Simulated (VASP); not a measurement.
Wanted: the native input for a VASP 6.6.1 run.

```
Task                   : single point
Functional             : PBE
Potentials or basis    : VASP PAW PBE potentials, release 64 (Be, Se, O)
Cutoff                 : 520 eV
k mesh                 : 6 × 6 × 2
Occupations            : gaussian, width 0.1 eV
Spin                   : collinear spin, ferromagnetic start
Starting moments       : [0.0, 0.0, 0.0, 0.0, 0.0, 0.0, 0.0, 0.0, 0.0, 0.0, 1.0, 1.0] μB
Dipole correction      : no
Further INCAR settings : ALGO = Normal; EDIFF = 1e-06; NBANDS = 40
```

The structure of Be3Se2O lies in POSCAR:

```
Be3Se2O
1.0
    5.3147708600      0.0000000000      0.0000000000
   -2.6573854300      4.6027265800      0.0000000000
    0.0000000000      0.0000000000      8.7282378200
Be Se O
6 4 2
Direct
    0.0000000000      0.0000000000      0.2500000000
    0.0000000000      0.0000000000      0.7500000000
    0.3333333300      0.6666666700      0.5971134200
    0.3333333300      0.6666666700      0.9028865800
    0.6666666700      0.3333333300      0.4028865800
    0.6666666700      0.3333333300      0.0971134200
    0.3333333300      0.6666666700      0.4207811800
    0.3333333300      0.6666666700      0.0792188200
    0.6666666700      0.3333333300      0.5792188200
    0.6666666700      0.3333333300      0.9207811800
    0.3333333300      0.6666666700      0.2500000000
    0.6666666700      0.3333333300      0.7500000000
```

The cell was generated, and may not be a known phase.

The input as run:

INCAR

```
ALGO = Normal ; EDIFF = 1E-6
ENCUT = 520 ; GGA = PE
ISIF = 2 ; ISMEAR = 0
ISPIN = 2 ; LASPH = True
LCHARG = False ; LORBIT = 11
LREAL = False ; LWAVE = False
MAGMOM = 0 0 0 0 0 0 0 0 0 0 1 1 ; NBANDS = 40
NELM = 150 ; PREC = Accurate
SIGMA = 0.1
```

KPOINTS

```
k-points
0
Gamma
  6 6 2
```

Potentials or basis: VASP PAW PBE potentials, release 64 (Be, Se, O).

Launch:

```console
$ cat potpaw_PBE.64/Be/POTCAR potpaw_PBE.64/Se/POTCAR potpaw_PBE.64/O/POTCAR > POTCAR
$ mpirun -np 1 vasp_std > vasp.out
```

It gave:

```json
{
 "Pressure": "46.4 GPa",
 "Largest force": "16.242 eV/Å",
 "Band gap on the k mesh": "zero (filled and empty bands overlap)",
 "Net moment": "0.00 μB per cell",
 "Valence electrons inside the program's atomic spheres": "Be 0.65, 1.38 (each value once); Se 4.47; O 5.47"
}
```

Caveat: the stress differs along the axes, from 3 to 132 GPa; forces of over 1 eV/Å act on the atoms, so gaps and moduli don't describe the material at rest.

Wall time 5.7 min on 1 thread of Intel Xeon 8481C (shared host), peak memory 0.5 GiB.
